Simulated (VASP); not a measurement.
HfCl5, 6 atoms in the cell. Symmetry: R-3m, No. 166, trigonal system. Conventional cell: a = 5.653 Å, b = 5.653 Å, c = 19.998 Å, α = 90.00°, β = 90.00°, γ = 120.00°. Hf (site symmetry -3m) has 8 Cl at 2.33 to 2.83 Å within 3.1 Å. Within 3.7 Å of Cl (site symmetry 2/m) lie 8 Cl at 2.83 to 3.66 Å and 2 Hf at 2.83 Å. Within 3.1 Å of Cl (site symmetry 3m) lie 1 Hf at 2.33 Å. The cell was generated, and may not be a known phase.

```yaml
Program: VASP 6.6.1
Task: single point
Functional: PBE
Potentials_or_basis: VASP PAW PBE potentials, release 64 (Hf_pv, Cl)
Cutoff: 520 eV
k_mesh: 6 × 6 × 6
Occupations: gaussian, width 0.1 eV
Spin: no spin polarisation
Dipole_correction: no
Further_INCAR_settings: ALGO = Normal; EDIFF = 1e-06; NBANDS = 32
```

Potentials or basis: VASP PAW PBE potentials, release 64 (Hf_pv, Cl).

The run is started by

```bash
$ cat potpaw_PBE.64/Hf_pv/POTCAR potpaw_PBE.64/Cl/POTCAR > POTCAR
$ mpirun -np 1 vasp_std > vasp.out
```

Hardware: 1 thread of AMD EPYC 7R43 64-Core Processor (Zen 3), with other jobs on the host.

Question: How long does it take, and how much memory?

Answer: Run time: 14 min on 1 thread of AMD EPYC 7R43 64-Core Processor (Zen 3) (shared host), peak memory 0.44 GiB. Counts: scf iterations 14, k points 32.
